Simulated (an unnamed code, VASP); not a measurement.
## CdHgS2: VASP beside the unnamed code

INCAR

```
PREC     = Accurate       # precision mode
ENCUT    = 520            # plane-wave cutoff, eV
EDIFF    = 1E-6           # SCF threshold, eV
ISMEAR   = 0              # smearing method
SIGMA    = 0.2            # smearing width, eV
LREAL    = F              # projectors in reciprocal space
LASPH    = T              # aspherical terms in the spheres
NELM     = 60             # most SCF steps
ALGO     = Normal         # electronic algorithm
ISIF     = 2              # what is computed and relaxed
LWAVE    = F              # write WAVECAR
LCHARG   = T              # write CHGCAR
GGA      = PE             # functional
LELF     = T              # ELF
LVHAR    = T            
NBANDS   = 46             # bands
```

File KPOINTS:

```
Automatic mesh
0
Gamma
  6 4 4
```

File POSCAR:

```
CdHgS2
1.0
    0.0000000000      4.2192778294      0.0000000000
    0.0000000000      0.0000000000      5.9403673178
    8.4385556587      0.0000000000      0.0000000000
Cd Hg S
2 2 4
Direct
    0.0000000000      0.0000000000      0.5000000000
    0.0000000000      0.0000000000      1.0000000000
    0.5000000000      0.5000000000      0.2500000000
    0.5000000000      0.5000000000      0.7500000000
    0.0000000000      0.2465115816      0.2500000000
    0.0000000000      0.2465115816      0.7500000000
    0.5000000000      0.7534884184      0.0000000000
    0.5000000000      0.7534884184      0.5000000000
```

Input for the unnamed code:

```yaml
crystal:
  lattice:
    - [0.0, 4.2192778294, 0.0]
    - [0.0, 0.0, 5.9403673178]
    - [8.4385556587, 0.0, 0.0]
  atoms:
    - { symbol: Cd, position: [0.0, 0.0, 0.5] }
    - { symbol: Cd, position: [0.0, 0.0, 1.0] }
    - { symbol: Hg, position: [0.5, 0.5, 0.25] }
    - { symbol: Hg, position: [0.5, 0.5, 0.75] }
    - { symbol: S, position: [0.0, 0.2465115816, 0.25] }
    - { symbol: S, position: [0.0, 0.2465115816, 0.75] }
    - { symbol: S, position: [0.5, 0.7534884184, 0.0] }
    - { symbol: S, position: [0.5, 0.7534884184, 0.5] }
basis:
  ecutwfc: 420
kpoints:
  mp_grid: { grid: [6, 4, 4] }
hamiltonian:
  xc: pbe
scf:
  occupations: { method: gaussian, width: 0.2 }
  lower_state_search: "off"
output:
  forces: true
  stress: true
  eigenvalues: true
```

Alike in both runs: task single point; functional PBE; k mesh 6 × 4 × 4; occupations gaussian, width 0.2 eV; no spin polarisation.

|  | VASP | unnamed code |
| --- | --- | --- |
| version | VASP 6.6.1 | unnamed code |
| potentials or method | VASP PAW PBE potentials, release 64 (Cd, Hg, S) | scalar-relativistic, plane waves, PAW |
| plane-wave cutoff (eV) | 520 | 420 |
| valence electrons in the cell | 72 | 104 |

VASP gave:

```
gap on the k mesh at the Fermi level (eV) : 0.22
least direct gap on the mesh (eV)         : 0.22
pressure (GPa)                            : 0.3
rms of the force components (eV/Å)        : 0.003
```

Problem. Which values does the unnamed code return?

Solution. gap on the k mesh at the Fermi level (eV): 0.22; least direct gap on the mesh (eV): 0.22; pressure (GPa): 0.0; rms of the force components (eV/Å): 0.004.

Atom by atom the forces differ by 0.001 eV/Å (rms over components). With one functional, cell and mesh, what is left measures potentials, basis and numerics. VASP's potentials hold 72 valence electrons a cell and the unnamed code's 104, so a difference there can come from the potentials and not from the codes.

Neither program's run includes spin-orbit coupling.

Time and hardware:

|  | VASP | unnamed code |
| --- | --- | --- |
| wall time | not given | 34 s |
| run on | 1 core | 1 thread |
| processor | AMD EPYC 7R13 (Zen 3) | Arm Neoverse V2 |
| launch command | `mpirun -np 1 vasp_std > vasp.out` | `dft run input.yaml --threads 1 --pin off --max-ram 2560MiB --backend cpu --events-out ev --progress --plain --runs-dir out` |

Each time is that of a single run on a shared host, so it is rough. A run may also have computed things that aren't shown. The unnamed code was a development build. These times show the scale of the cost.
